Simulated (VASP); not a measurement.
Here is a VASP 6.6.1 calculation.

File INCAR:

```
SYSTEM = SnGe
PREC = Accurate ; ENCUT = 410
EDIFF = 1E-6 ; ISMEAR = 0
SIGMA = 0.01 ; LREAL = .FALSE.
LASPH = .TRUE. ; NELM = 120
ALGO = Normal ; ISIF = 2
LWAVE = .FALSE. ; LCHARG = .FALSE.
LDIPOL = .TRUE. ; IDIPOL = 3
DIPOL = 0.5 0.5 0.500 ; GGA = PE
IVDW = 12 ; NBANDS = 21
GGA_COMPAT = .FALSE. ; NELMDL = -8
```

File KPOINTS:

```
Automatic mesh
0
G
  9 9 1
  0 0 0
```

File POSCAR:

```
SnGe
1.0
    4.2760000000      0.0000000000      0.0000000000
   -2.1380000000      3.7031246266      0.0000000000
    0.0000000000      0.0000000000     28.0000000000
Ge Sn
1 1
Direct
    0.3333333333      0.6666666667      0.5000000000
    0.6666666667      0.3333333333      0.5000000000
```

Potentials or basis: VASP PAW PBE potentials, release 64 (Ge_d, Sn_d).

Command:

```console
$ cat potpaw_PBE.64/Ge_d/POTCAR potpaw_PBE.64/Sn_d/POTCAR > POTCAR
$ mpirun -np 1 vasp_std > vasp.out
```

(1) Predict the dispersion energy per atom.

(2) What does it give for the band gap on the k mesh?

## Answers

(1) -0.162 eV.

(2) zero (bands 14 and 15 overlap by 0.92 eV).

Caveat: spin-orbit coupling is left out, which moves the levels of the heavy elements.

Timing: the PBE+D3(BJ) single point behind this (2 atoms in its input) took 2.8 min of wall time on one MPI rank of Intel Xeon (Emerald Rapids). The host was shared, so the time is rough.
